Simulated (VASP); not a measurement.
A run of VASP 6.6.1 is set up as follows.

INCAR

```
PREC     = Accurate       # precision mode
ENCUT    = 750            # plane-wave cutoff, eV
EDIFF    = 1E-6           # SCF threshold, eV
ISMEAR   = -1             # smearing method
SIGMA    = 0.1            # smearing width, eV
LREAL    = F              # projectors in reciprocal space
LASPH    = T              # aspherical terms in the spheres
NELM     = 120            # most SCF steps
ALGO     = Normal         # electronic algorithm
ISIF     = 2              # what is computed and relaxed
LWAVE    = F              # write WAVECAR
LCHARG   = F              # write CHGCAR
GGA      = PS             # functional
NBANDS   = 8              # bands
GGA_COMPAT= F
```

Contents of KPOINTS:

```
regular mesh
0
Gamma
  11 11 11
```

POSCAR

```
Li
1.0
    2.7293924031      0.0000000000      0.0000000000
    0.0000000000      2.7293924031      0.0000000000
    0.0000000000      0.0000000000      2.7293924031
Li
1
Direct
    0.0000000000      0.0000000000      0.0000000000
```

Potentials or basis: VASP PAW PBE potentials, release 64 (Li_sv).

The run is started by

```sh
$ cat potpaw_PBE.64/Li_sv/POTCAR > POTCAR
$ mpirun -np 1 vasp_std > vasp.out
```

Question: What does it give for the band gap on the k mesh?

Answer: Zero (an odd number of electrons rules out a gap without spin polarisation).

Question: What does it give for the pressure?

Answer: -0.1 GPa.

Caveat: the PAW data sets were made with another functional, which shifts forces and pressure a little.

Run time: the PBEsol single point behind this needed 4.9 s (wall time) on one MPI rank of Intel Xeon (Emerald Rapids). The host was shared with other jobs.
